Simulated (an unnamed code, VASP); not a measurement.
**Two plane-wave programs on TiO2**

```xyz
6
Lattice="4.5976 0.0000 0.0000 0.0000 4.5976 0.0000 0.0000 0.0000 2.9541" Properties=species:S:1:pos:R:3 pbc="T T T"
Ti    0.0000    0.0000    0.0000
Ti    2.2988    2.2988    1.4771
O     1.4006    1.4006    0.0000
O     0.8982    3.6993    1.4771
O     3.1970    3.1970    0.0000
O     3.6993    0.8982    1.4771
```

Alike in both runs: functional r2SCAN; k mesh 6 × 6 × 10; occupations fermi-dirac, width 0.02 eV; no spin polarisation.

The unnamed code relaxed the structure, and its values are those at the end. VASP's run is a single point on that final structure, the one shown.

```csv
,VASP,unnamed code
version,VASP 6.6.1,unnamed code
potentials or method,"VASP PAW PBE potentials, release 64 (Ti_sv, O)",PAW plane waves
plane-wave cutoff (eV),520,500
valence electrons in the cell,48,48
```

The unnamed code gave:

```
gap on the k mesh at the Fermi level (eV) : 2.23
pressure (GPa)                            : 0.0
rms of the force components (eV/Å)        : 0.001
```

Problem. What did VASP give for the same quantities?

Solution. gap on the k mesh at the Fermi level (eV): 2.23; pressure (GPa): 1.2; rms of the force components (eV/Å): 0.016.

VASP's potentials were made for PBE, not for r2SCAN.

Time and hardware:

|  | unnamed code | VASP |
| --- | --- | --- |
| wall time | 43 s | not given |
| run on | 2 threads | 1 core |
| processor | Intel Xeon 6975P-C (Granite Rapids) | Intel Xeon 6975P-C (Granite Rapids) |
| launch command | `dft run input.yaml --threads 2 --pin off --max-ram 5120MiB --backend cpu --events-out ev --progress --plain --runs-dir out` | `mpirun -np 1 vasp_std > vasp.out` |

Each run was timed once on a host shared with other jobs, which can slow it. The unnamed code's time covers its whole relaxation, of 5 steps. The unnamed code was a development build. These times show the scale of the cost.
